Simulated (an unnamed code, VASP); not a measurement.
Two plane-wave programs on Mg2WO4

The input INCAR:

```
SYSTEM = Mg2WO4
  PREC = Accurate
  ENCUT = 600
  EDIFF = 1E-7
  ISMEAR = 0
  SIGMA = 0.1
  LREAL = .FALSE.
  LASPH = .TRUE.
  NELM = 60
  ALGO = Normal
  ISIF = 3
  LWAVE = .FALSE.
  LCHARG = .FALSE.
  GGA = PE
  IBRION = 2
  NSW = 90
  EDIFFG = -0.04
```

KPOINTS

```
Automatic mesh
0
G
  4 4 4
  0 0 0
```

Contents of POSCAR:

```
Mg2WO4
1.0
    0.0000000000      3.5525981000      3.5525981000
    3.5525981000      0.0000000000      3.5525981000
    3.5525981000      3.5525981000      0.0000000000
Mg W O
2 1 4
Direct
    0.0000000000      0.0000000000      0.0000000000
    0.7500000000      0.7500000000      0.7500000000
    0.5000000000      0.5000000000      0.5000000000
    0.3384424900      0.3384424900      0.3384424900
    0.3384424900      0.3384424900      0.9846725400
    0.3384424900      0.9846725400      0.3384424900
    0.9846725400      0.3384424900      0.3384424900
```

Input for the unnamed code:

```yaml
crystal:
  lattice:
    - [0.0, 3.5525981, 3.5525981]
    - [3.5525981, 0.0, 3.5525981]
    - [3.5525981, 3.5525981, 0.0]
  atoms:
    - { symbol: Mg, position: [0.0, 0.0, 0.0] }
    - { symbol: Mg, position: [0.75, 0.75, 0.75] }
    - { symbol: W, position: [0.5, 0.5, 0.5] }
    - { symbol: O, position: [0.33844249, 0.33844249, 0.33844249] }
    - { symbol: O, position: [0.33844249, 0.33844249, 0.98467254] }
    - { symbol: O, position: [0.33844249, 0.98467254, 0.33844249] }
    - { symbol: O, position: [0.98467254, 0.33844249, 0.33844249] }
basis:
  ecutwfc: 420
kpoints:
  mp_grid: { grid: [4, 4, 4] }
hamiltonian:
  xc: pbe
scf:
  occupations: { method: gaussian, width: 0.1 }
  lower_state_search: "off"
output:
  forces: true
  stress: true
  eigenvalues: true
relax:
  adjacent_minimum: "off"
  f_tol: 0.04
  max_steps: 70
  cell: { stress_tol: 0.4 }
```

Alike in both runs: task relaxation of cell and atoms; functional PBE; k mesh 4 × 4 × 4; occupations gaussian, width 0.1 eV; no spin polarisation.

|  | VASP | unnamed code |
| --- | --- | --- |
| version | VASP 6.6.1 | unnamed code |
| potentials or method | VASP PAW PBE potentials, release 64 (Mg, W_sv, O), cutoff 600 eV | scalar-relativistic, plane waves, PAW |
| valence electrons in the cell | 42 | 58 |

|  | VASP | unnamed code | unnamed code less VASP |
| --- | --- | --- | --- |
| gap on the k mesh at the Fermi level, each at its own relaxed structure (eV) | none | none | - |
| relaxed volume (Å³/atom) | 18.26 | 18.24 | -0.021 |
| relaxed cell length with the largest relative difference (Å) | 5.654 | 5.652 | -0.0021 |

A gap of «none» marks a metal or a gap that the smearing closes. VASP's potentials hold 42 valence electrons a cell and the unnamed code's 58, so a difference there can come from the potentials and not from the codes.

The k mesh is coarse, so the values compare programs but aren't converged. Neither program's run includes spin-orbit coupling. Noted on VASP's run: the volume moved by over 15 %.

Cost of the runs:

- unnamed code: 32 s of wall time on 1 thread of an Arm Neoverse V1, started by `dft run input.yaml --threads 1 --pin off --max-ram 2048MiB --backend cpu --events-out ev --progress --plain --runs-dir out`.

Each run was timed once on a shared host, so it is rough. The unnamed code's time covers its whole relaxation, of 10 steps. The unnamed code was a development build.
